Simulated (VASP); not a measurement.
Crystal: AlCo3.

```xyz
4
Lattice="3.5307 0.0355 -0.0128 0.0355 3.6013 0.0127 -0.0128 0.0127 3.6204" Properties=species:S:1:pos:R:3 pbc="T T T"
Al   -0.0939   -0.1144   -0.0135
Co    1.9575    1.7699    0.0992
Co    1.8148    0.0829    1.8266
Co    0.0360    1.7674    1.8436
```

Base run:

```yaml
Program: VASP 6.6.1
Functional: PBEsol
Potentials_or_basis: VASP PAW PBE potentials, release 64 (Al, Co)
Cutoff: 520 eV
k_mesh: 6 × 6 × 6
Occupations: gaussian, width 0.1 eV
Spin: collinear spin, ferromagnetic start
Starting_moments: "[0.0, 1.39, 1.45, 1.55] μB"
```

Its results: pressure -5.4 GPa; net moment 3.78 μB per cell; site moments Al -0.04; Co +1.23, +1.29, +1.37 μB; largest force 1.896 eV/Å.

Question: The run is repeated on the same cell with these changes: k mesh from 6 × 6 × 6 to 2 × 2 × 2; further incar settings from ALGO = Normal; EDIFF = 1e-07; NBANDS = 27 to ALGO = Fast; EDIFF = 1e-06; NBANDS = 27. What comes out?

Answer: Pressure -10.6 GPa; net moment 1.74 μB per cell; site moments Al -0.01; Co +0.52, +0.50, +0.67 μB; largest force 1.980 eV/Å.

Caveats: some runs use coarse meshes; the PAW data sets were made with another functional, which shifts forces and pressure a little; the cell stands under tension (at least some runs).

Of two timed runs behind this (PBEsol single point; inputs of 4 atoms), the shorter took 16 s of wall time and the longer 3.3 min, on one MPI rank of AMD EPYC 9R45 (Zen 5). Launch command: `mpirun -np 1 vasp_std > vasp.out`. The hosts were shared with other jobs.
